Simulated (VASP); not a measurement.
# Au (Pm-3m) in VASP: notebook

The runs below take Au through single point, relaxation of cell and atoms, with PBE.

Everything below comes from runs of VASP 6.6.1. Logs are shortened: lines on timing, memory, paths and dates and some standing lists are left out, and cuts for length are marked.

## Step 1: The cell of the first run

The structure is cubic, space group Pm-3m (No. 221). Conventional cell: a = 4.062 Å, b = 4.062 Å, c = 4.062 Å, α = 90.00°, β = 90.00°, γ = 90.00°. Within 3.8 Å of Au (site symmetry 4/mmm) lie 8 Au at 2.87 Å.

This isn't the form of Au at room conditions, which is fcc.

## Step 2: Single point, PBE (atoms taken out)

Contents of INCAR:

```
SYSTEM = Au
  ALGO = Normal
  EDIFF = 1E-6
  ENCUT = 500
  GGA = PE
  GGA_COMPAT = .False.
  ISIF = 2
  ISMEAR = 0
  LASPH = .True.
  LCHARG = .False.
  LREAL = .False.
  LWAVE = .False.
  NBANDS = 24
  NELM = 120
  PREC = Accurate
  SIGMA = 0.1
```

Contents of KPOINTS:

```
k-points
0
Gamma
  4 4 4
  0 0 0
```

Contents of POSCAR:

```
Au
1.0
    4.0615496088      0.0000000000      0.0000000000
    0.0000000000      4.0615496088      0.0000000000
    0.0000000000      0.0000000000      4.0615496088
Au
3
Direct
    0.0000000000      0.5000000000      0.5000000000
    0.5000000000      0.0000000000      0.5000000000
    0.5000000000      0.5000000000      0.0000000000
```

Potentials or basis: VASP PAW PBE potentials, release 64 (Au).

Started as:

```console
cat potpaw_PBE.64/Au/POTCAR > POTCAR
mpirun -np 1 vasp_std > vasp.out
```

OUTCAR:

```text
SYSTEM = Au
   EDIFF = 1E-6
   ENCUT = 500
   GGA = PE
   ISIF = 2
   ISMEAR = 0
   LASPH = .True.
   LREAL = .False.
   NELM = 120
   PREC = Accurate

 ion  position               nearest neighbor table
   1  0.000  0.500  0.500-   2 2.87   3 2.87   3 2.87   2 2.87   2 2.87   3 2.87   3 2.87   2 2.87

   2  0.500  0.000  0.500-   1 2.87   3 2.87   3 2.87   1 2.87   3 2.87   3 2.87   1 2.87   1 2.87

   3  0.500  0.500  0.000-   1 2.87   2 2.87   1 2.87   2 2.87   2 2.87   2 2.87   1 2.87   1 2.87

  LATTYP: Found a simple cubic cell.
 ALAT       =     4.0615496088

  Lattice vectors:

 A1 = (   4.0615496088,   0.0000000000,   0.0000000000)
 A2 = (   0.0000000000,   4.0615496088,   0.0000000000)
 A3 = (   0.0000000000,   0.0000000000,   4.0615496088)

Analysis of symmetry for initial positions (statically):
=====================================================================
 Subroutine PRICEL returns:
 Original cell was already a primitive cell.

 Routine SETGRP: Setting up the symmetry group for a
 simple cubic supercell.

 Subroutine GETGRP returns: Found 48 space group operations
 (whereof 48 operations were pure point group operations)
 out of a pool of 48 trial point group operations.

The static configuration has the point symmetry O_h .

Analysis of symmetry for dynamics (positions and initial velocities):
=====================================================================
 Subroutine PRICEL returns:
 Original cell was already a primitive cell.

 Routine SETGRP: Setting up the symmetry group for a
 simple cubic supercell.

 Subroutine GETGRP returns: Found 48 space group operations
 (whereof 48 operations were pure point group operations)
 out of a pool of 48 trial point group operations.

The dynamic configuration has the point symmetry O_h .

 Subroutine INISYM returns: Found 48 space group operations
 (whereof 48 operations are pure point group operations),
 and found     1 'primitive' translations

----------------------------------------------------------------------------------------

                                     Primitive cell

  volume of cell :      67.0001

  direct lattice vectors                    reciprocal lattice vectors
     4.061549609  0.000000000  0.000000000     0.246211445  0.000000000  0.000000000
     0.000000000  4.061549609  0.000000000     0.000000000  0.246211445  0.000000000
     0.000000000  0.000000000  4.061549609     0.000000000  0.000000000  0.246211445

  length of vectors
     4.061549609  4.061549609  4.061549609     0.246211445  0.246211445  0.246211445

  position of ions in fractional coordinates (direct lattice)
     0.000000000  0.500000000  0.500000000
     0.500000000  0.000000000  0.500000000
     0.500000000  0.500000000  0.000000000

  ion indices of the primitive-cell ions
   primitive index   ion index
                 1           1
                 2           2
                 3           3

----------------------------------------------------------------------------------------

 KPOINTS: k-points

Automatic generation of k-mesh.
 Grid dimensions read from file:
 generate k-points for:    4    4    4

 Generating k-lattice:

  Cartesian coordinates                     Fractional coordinates (reciprocal lattice)
     0.061552861  0.000000000  0.000000000     0.250000000  0.000000000  0.000000000
     0.000000000  0.061552861  0.000000000     0.000000000  0.250000000  0.000000000
     0.000000000  0.000000000  0.061552861     0.000000000  0.000000000  0.250000000

  Length of vectors
     0.061552861  0.061552861  0.061552861

  Shift w.r.t. Gamma in fractional coordinates (k-lattice)
     0.000000000  0.000000000  0.000000000

 Subroutine IBZKPT returns following result:
 ===========================================

 Found     10 irreducible k-points:

 Following reciprocal coordinates:
            Coordinates               Weight
  0.000000  0.000000  0.000000      1.000000
  0.250000  0.000000  0.000000      6.000000
  0.500000  0.000000  0.000000      3.000000
  0.250000  0.250000  0.000000     12.000000
  0.500000  0.250000  0.000000     12.000000
  0.500000  0.500000  0.000000      3.000000
  0.250000  0.250000  0.250000      8.000000
  0.500000  0.250000  0.250000     12.000000
  0.500000  0.500000  0.250000      6.000000
  0.500000  0.500000  0.500000      1.000000
   k-points           NKPTS =     10   k-points in BZ     NKDIM =     10   number of bands    NBANDS=     24
   number of dos      NEDOS =    301   number of ions     NIONS =      3
   total plane-waves  NPLWV =  27000
   dimension x,y,z NGX =    30 NGY =   30 NGZ =   30
   dimension x,y,z NGXF=    60 NGYF=   60 NGZF=   60
   ions per type =               3
   NGX,Y,Z   is equivalent  to a cutoff of  12.28, 12.28, 12.28 a.u.
   NGXF,Y,Z  is equivalent  to a cutoff of  24.56, 24.56, 24.56 a.u.
 SYSTEM =  Au
   PREC   = accura    normal or accurate (medium, high low for compatibility)
   ISTART =      0    job   : 0-new  1-cont  2-samecut
   ICHARG =      2    charge: 1-file 2-atom 10-const
   ISPIN  =      1    spin polarized calculation?
   LNONCOLLINEAR =      F non collinear calculations
   LSORBIT =      F    spin-orbit coupling
   LASPH  =      T    aspherical Exc in radial PAW
   ENCUT  =  500.0 eV  36.75 Ry    6.06 a.u.   7.41  7.41  7.41*2*pi/ulx,y,z
   NELM   =    120;   NELMIN=  2; NELMDL= -5     # of ELM steps
   EDIFF  = 0.1E-05   stopping-criterion for ELM
   LREAL  =      F    real-space projection
   EDIFFG = 0.1E-04   stopping-criterion for IOM
   NSW    =      0    number of steps for IOM
   IBRION =     -1    ionic relax: 0-MD 1-quasi-New 2-CG
   NFREE  =      0    steps in history (QN), initial steepest desc. (CG)
   ISIF   =      2    stress and relaxation
   ISYM   =      2    0-nonsym 1-usesym 2-fastsym
   POTIM  = 0.5000    time-step for ionic-motion
   TEBEG  =    0.0;   TEEND  =   0.0 temperature during run
   PSTRESS=    0.0 pullay stress
   NELECT =      33.0000    total number of electrons
   NUPDOWN=      -1.0000    fix difference up-down
   EMIN   =  10.00;   EMAX   =-10.00  energy-range for DOS
   EFERMI =   0.00;   METHOD = LEGACY
   ISMEAR =     0;   SIGMA  =   0.10  broadening in eV -4-tet -1-fermi 0-gaus
   EFERMI_NEDOS =   21; number of points for ismear=-14 and -15
   IALGO  =     38    algorithm
   IMIX   =      4    mixing-type and parameters
     AMIX     =   0.40;   BMIX     =  1.00
     AMIX_MAG =   1.60;   BMIX_MAG =  1.00
  volume/ion in A,a.u.               =      22.33       150.71
  Fermi-wavevector in a.u.,A,eV,Ry     =   1.292869  2.443167 22.742263  1.671509
  Thomas-Fermi vector in A             =   2.424550
   LORBIT       =      0    0 simple, 1 ext, 2 COOP (PROOUT), +10 PAW based schemes
   GGA     = PE    functional components
   LHFCALC =     F    Hartree Fock is set to
   AEXX    =    0.0000 exact exchange contribution
   IVDW    =     0    specifies the selected vdW correction
   LEPSILON=     F    determine dielectric tensor
   LRPA    =     F    only Hartree local field effects (RPA)
 non-spin polarized calculation
 Gauss-broadening in eV      SIGMA  =   0.10
  energy-cutoff  :      500.00
  volume of cell :       67.00
 maximum number of plane-waves:      1743
 NGX is ok and might be reduce to    30
   NGX = 15   NGY = 15   NGZ = 15

 number of electron      32.9999992 magnetization

 Free energy of the ion-electron system (eV)
  ---------------------------------------------------
  ext. energy  EPLUGINS =         0.00000000
  ---------------------------------------------------
  free energy    TOTEN  =        -9.48316009 eV

  energy without entropy =       -9.47967059  energy(sigma->0) =       -9.48141534

 E-fermi :   5.4327     XC(G=0): -10.9088

 val. band max:        5.3577725825   @ k =   0.2500   0.0000   0.0000
 cond. band min:       6.4461080397   @ k =   0.5000   0.5000   0.0000
 fundamental gap:      1.0883354572
 Fermi energy:         5.4326621883

 k-point     1 :       0.0000    0.0000    0.0000
  band No.  band energies     occupation
      1      -2.4157      2.00000
      2      -0.0405      2.00000
      3       0.2046      2.00000
      4       0.2046      2.00000
      5       0.2046      2.00000
      6       0.6772      2.00000
[... 16 lines left out ...]
     23      17.8118      0.00000
     24      17.8118      0.00000

 k-point     2 :       0.2500    0.0000    0.0000
  band No.  band energies     occupation
      1      -1.7972      2.00000
      2       0.3081      2.00000
      3       0.3245      2.00000
      4       0.5697      2.00000
      5       0.5697      2.00000
      6       0.8023      2.00000
[... 16 lines left out ...]
     23      16.6294      0.00000
     24      16.6294      0.00000

 k-point     3 :       0.5000    0.0000    0.0000
  band No.  band energies     occupation
      1      -0.8749      2.00000
      2       0.4254      2.00000
      3       0.6136      2.00000
      4       1.4246      2.00000
      5       1.4246      2.00000
      6       1.5434      2.00000
[... 16 lines left out ...]
     23      14.8612      0.00000
     24      14.8612      0.00000

 k-point     4 :       0.2500    0.2500    0.0000
  band No.  band energies     occupation
      1      -1.2420      2.00000
      2       0.4898      2.00000
      3       0.6730      2.00000
      4       0.7701      2.00000
      5       0.8518      2.00000
      6       1.0420      2.00000
[... 16 lines left out ...]
     23      16.3496      0.00000
     24      16.7322      0.00000

 k-point     5 :       0.5000    0.2500    0.0000
  band No.  band energies     occupation
      1      -0.3262      2.00000
      2       0.6838      2.00000
      3       0.7860      2.00000
      4       1.0459      2.00000
      5       1.3345      2.00000
      6       1.5004      2.00000
[... 73 lines left out ...]
 k-point     8 :       0.5000    0.2500    0.2500
  band No.  band energies     occupation
      1      -0.3342      2.00000
      2       0.3290      2.00000
      3       0.8167      2.00000
      4       1.1799      2.00000
      5       1.1969      2.00000
      6       1.5454      2.00000
[... 16 lines left out ...]
     23      16.4588      0.00000
     24      19.1113      0.00000

 k-point     9 :       0.5000    0.5000    0.2500
  band No.  band energies     occupation
      1       0.0239      2.00000
      2       0.0239      2.00000
      3       0.0856      2.00000
      4       0.9048      2.00000
      5       1.5765      2.00000
      6       1.5765      2.00000
[... 16 lines left out ...]
     23      14.9815      0.00000
     24      20.7388      0.00000

 k-point    10 :       0.5000    0.5000    0.5000
  band No.  band energies     occupation
      1      -0.2776      2.00000
      2      -0.2776      2.00000
      3      -0.2776      2.00000
      4       0.5804      2.00000
      5       1.5791      2.00000
      6       1.5791      2.00000
[... 16 lines left out ...]
     23      13.9346      0.00000
     24      21.5246      0.00000

------------------------ aborting loop because EDIFF is reached ----------------------------------------

  FORCE on cell =-STRESS in cart. coord.  units (eV):
  Direction    XX          YY          ZZ          XY          YZ          ZX
  --------------------------------------------------------------------------------------
  -------------------------------------------------------------------------------------
  Total       -2.5782469     -2.5782469     -2.5782469      0.0000000     -0.0000000     -0.0000000
  in kB      -61.6537920    -61.6537920    -61.6537920      0.0000000     -0.0000000     -0.0000000
  external PRESSURE =     -61.6537920 kB  Pullay stress =       0.0000000 kB

 VOLUME and BASIS-vectors are now :
 -----------------------------------------------------------------------------
  energy-cutoff  :      500.00
  volume of cell :       67.00
      direct lattice vectors                 reciprocal lattice vectors
     4.061549609  0.000000000  0.000000000     0.246211445  0.000000000  0.000000000
     0.000000000  4.061549609  0.000000000     0.000000000  0.246211445  0.000000000
     0.000000000  0.000000000  4.061549609     0.000000000  0.000000000  0.246211445

 POSITION                                       TOTAL-FORCE (eV/Angst)
 -----------------------------------------------------------------------------------
      0.00000      2.03077      2.03077         0.000000      0.000000      0.000000
      2.03077      0.00000      2.03077         0.000000      0.000000      0.000000
      2.03077      2.03077      0.00000         0.000000      0.000000      0.000000
 -----------------------------------------------------------------------------------
    total drift:                                0.000000      0.000000     -0.000000

  FREE ENERGIE OF THE ION-ELECTRON SYSTEM (eV)
  ---------------------------------------------------
  free  energy   TOTEN  =        -9.4831600862 eV

  energy  without entropy=       -9.4796705872  energy(sigma->0) =       -9.48141534
```

Wall time 22 s (1 thread of Intel Xeon 8259CL, shared host); peak memory 0.17 GiB.

What came out:

* Free energy: -9.4832 eV
* Pressure: -6.2 GPa
* Band gap on the k mesh: zero (an odd number of electrons rules out a gap without spin polarisation)

Caveat: the k points lie up to 0.39 Å⁻¹ apart, too coarse for converged energies and pressures of a metal; the cell differs from its parent crystal (atoms taken out); spin-orbit coupling is left out, which moves the levels of the heavy elements.

## Step 3: Single point, PBE (atoms taken out, then relaxed in part)

Contents of INCAR:

```
PREC     = Accurate       # precision mode
ENCUT    = 500            # plane-wave cutoff, eV
EDIFF    = 1E-6           # SCF threshold, eV
ISMEAR   = 0              # smearing method
SIGMA    = 0.1            # smearing width, eV
LREAL    = False          # projectors in reciprocal space
LASPH    = True           # aspherical terms in the spheres
NELM     = 120            # most SCF steps
ALGO     = Normal         # electronic algorithm
ISIF     = 2              # what is computed and relaxed
LWAVE    = False          # write WAVECAR
LCHARG   = True           # write CHGCAR
GGA      = PE             # functional
LELF     = True           # ELF
LVHAR    = True         
NBANDS   = 24             # bands
GGA_COMPAT= False
```

Contents of KPOINTS:

```
regular mesh
0
Gamma
  10 10 10
```

Contents of POSCAR:

```
Au
1.0
    3.9824209503      0.0000000000      0.0000000000
    0.0000000000      3.9824209503      0.0000000000
    0.0000000000      0.0000000000      3.9824209503
Au
3
Direct
    0.0000000000      0.5000000000      0.5000000000
    0.5000000000      0.0000000000      0.5000000000
    0.5000000000      0.5000000000      0.0000000000
```

Potentials or basis: VASP PAW PBE potentials, release 64 (Au).

Started as:

```console
cat potpaw_PBE.64/Au/POTCAR > POTCAR
mpirun -np 1 vasp_std > vasp.out
```

Wall time 86 s (1 thread of Intel Xeon 8259CL, shared host); peak memory 0.21 GiB.

The run converged. Its results:

| Quantity | Value |
| --- | --- |
| Free energy | -9.4201 eV |
| Pressure | -0.2 GPa |
| Band gap on the k mesh | zero (an odd number of electrons rules out a gap without spin polarisation) |

Levels at points of the mesh, in eV from the Fermi level:
```
           k point  band 14  band 15  band 16  band 17  band 18  band 19
(0.00, 0.00, 0.00)    -0.93    -0.93    -0.93     3.04     3.04     3.04
(0.50, 0.00, 0.00)    -2.71    -2.59    -1.98    -0.93     6.59     6.59
(0.50, 0.50, 0.00)    -2.67    -2.29    -2.07     0.99     0.99     1.36
(0.50, 0.50, 0.50)    -1.24    -1.24    -0.46     1.50     1.50     1.50
```

Caveat: the cell differs from its parent crystal (atoms taken out, then relaxed in part); spin-orbit coupling is left out, which moves the levels of the heavy elements.

## Step 4: Relaxation of cell and atoms, PBE (atoms taken out)

Contents of INCAR:

```
ALGO     = Normal         # electronic algorithm
EDIFF    = 1E-7           # SCF threshold, eV
EDIFFG   = -0.025         # ionic threshold
ENCUT    = 500            # plane-wave cutoff, eV
GGA      = PE             # functional
GGA_COMPAT= F            
IBRION   = 2              # ionic algorithm
ISIF     = 3              # what is computed and relaxed
ISMEAR   = 0              # smearing method
LASPH    = T              # aspherical terms in the spheres
LCHARG   = F              # write CHGCAR
LREAL    = F              # projectors in reciprocal space
LWAVE    = F              # write WAVECAR
NELM     = 120            # most SCF steps
NELMIN   = 4            
NSW      = 90             # ionic steps
PREC     = Accurate       # precision mode
SIGMA    = 0.1            # smearing width, eV
```

Contents of KPOINTS:

```
k-points
0
Gamma
  10 10 10
```

Contents of POSCAR:

```
Au
1.0
    3.9801441321      0.0000000000      0.0000000000
    0.0000000000      3.9801441321      0.0000000000
    0.0000000000      0.0000000000      3.9801441321
Au
3
Direct
    0.0000000000      0.5000000000      0.5000000000
    0.5000000000      0.0000000000      0.5000000000
    0.5000000000      0.5000000000      0.0000000000
```

Started as:

```console
cat potpaw_PBE.64/Au/POTCAR > POTCAR
mpirun -np 1 vasp_std > vasp.out
```

Run time: 73 s. Hardware: 1 thread of Intel Xeon 8259CL, shared host; peak memory 0.2 GiB.

Results (log left out):

* Free energy: -9.4201 eV
* Pressure after relaxing: 0.0 GPa
* Band gap on the k mesh: zero (an odd number of electrons rules out a gap without spin polarisation)

Final structure:
```
Au
1.0
     3.98014    0.00000    0.00000
     0.00000    3.98014    0.00000
     0.00000    0.00000    3.98014
Au
3
Cartesian
  0.0000 1.9901 1.9901
  1.9901 0.0000 1.9901
  1.9901 1.9901 0.0000
```

Levels at points of the mesh, in eV from the Fermi level:
| k point | band 12 | band 13 | band 14 | band 15 | band 16 | band 17 | band 18 | band 19 | band 20 |
| --- | --- | --- | --- | --- | --- | --- | --- | --- | --- |
| (0.00, 0.00, 0.00) | -2.07 | -1.23 | -0.93 | -0.93 | -0.93 | 3.04 | 3.04 | 3.04 | 6.66 |
| (0.50, 0.00, 0.00) | -3.10 | -2.71 | -2.71 | -2.59 | -1.98 | -0.92 | 6.60 | 6.60 | 6.60 |
| (0.50, 0.50, 0.00) | -3.22 | -3.17 | -2.68 | -2.29 | -2.07 | 0.99 | 0.99 | 1.36 | 9.59 |
| (0.50, 0.50, 0.50) | -2.35 | -1.24 | -1.24 | -1.24 | -0.47 | 1.49 | 1.49 | 1.49 | 3.52 |

Caveat: the cell differs from its parent crystal (atoms taken out); the relaxation stopped at its first step, so nothing moved; spin-orbit coupling is left out, which moves the levels of the heavy elements.

## Step 5: Overview

| task | cell | k mesh | gap on the mesh (eV) | pressure (GPa) |
| --- | --- | --- | --- | --- |
| single point | a = 4.062 Å, 3 atoms | 4 × 4 × 4 | none | -6.2 |
| single point | a = 3.982 Å, 3 atoms | 10 × 10 × 10 | none | -0.2 |
| relaxation of cell and atoms | relaxed from a = 3.980 Å, 3 atoms | 10 × 10 × 10 | none | 0.0 |

Alike in all rows: level PBE; potentials or basis VASP PAW PBE potentials, release 64 (Au); no spin polarisation; cutoff (eV) 500; smearing gaussian 0.1 eV.

Caveats: some runs use coarse meshes; spin-orbit coupling is left out, which moves the levels of the heavy elements; the relaxation stopped at its first step, so nothing moved (at least some runs).

Absolute energies hang on the potentials; compare differences alone.

The gap in the log of VASP goes by the Fermi energy; the results here count the filled bands.